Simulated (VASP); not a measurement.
Input of a VASP 6.6.1 run:

File INCAR:

```
PREC = Accurate
ENCUT = 600
EDIFF = 1E-6
ISMEAR = 0
SIGMA = 0.01
LREAL = F
LASPH = T
NELM = 100
ALGO = Fast
ISIF = 3
LWAVE = F
LCHARG = F
GGA = PE
IBRION = 2
NSW = 80
EDIFFG = -0.001
```

The input KPOINTS:

```
regular mesh
0
Gamma
  6 6 4
```

The input POSCAR:

```
RbCl
1.0
    4.6122660552      0.0000000000      0.0000000000
   -2.3061330276      3.9943395728      0.0000000000
    0.0000000000      0.0000000000      8.1322048555
Rb Cl
2 2
Direct
    0.3333333333      0.6666666667      0.7500000000
    0.6666666667      0.3333333333      0.2500000000
    0.0000000000      0.0000000000      0.0000000000
    0.0000000000      0.0000000000      0.5000000000
```

Potentials or basis: VASP PAW PBE potentials, release 64 (Rb_sv, Cl).

Command:

```console
$ cat potpaw_PBE.64/Rb_sv/POTCAR potpaw_PBE.64/Cl/POTCAR > POTCAR
$ mpirun -np 1 vasp_std > vasp.out
```

Problem. What does it give for the relaxed cell?

Solution. a = 4.617 Å, b = 4.617 Å, c = 8.134 Å, α = 90.00°, β = 90.00°, γ = 120.00°.

Problem. What does it give for the relaxed volume?

Solution. 37.54 Å³/atom.

Problem. Estimate the band gap on the k mesh.

Solution. 4.48 eV.

Problem. What does it give for the space group after relaxing (to 0.1 Å)?

Solution. P6_3/mmc (No. 194).

Final structure:
```cif
data_structure
_symmetry_space_group_name_H-M 'P 1'
_symmetry_Int_Tables_number 1
_cell_length_a 4.6172
_cell_length_b 4.6172
_cell_length_c 8.1341
_cell_angle_alpha 90.000
_cell_angle_beta 90.000
_cell_angle_gamma 120.000
_cell_volume 150.18
loop_
_atom_site_label
_atom_site_type_symbol
_atom_site_fract_x
_atom_site_fract_y
_atom_site_fract_z
_atom_site_occupancy
Rb1 Rb 0.33333 0.66667 0.75000 1
Rb2 Rb 0.66667 0.33333 0.25000 1
Cl1 Cl 0.00000 0.00000 0.00000 1
Cl2 Cl 0.00000 0.00000 0.50000 1
```

A k mesh can miss the band edges.

The PBE cell relaxation behind this (4 atoms in its input) took 3.6 min (wall time) on one MPI rank of Intel Xeon Platinum 8488C (Sapphire Rapids). The host was shared with other jobs, which can slow a run.
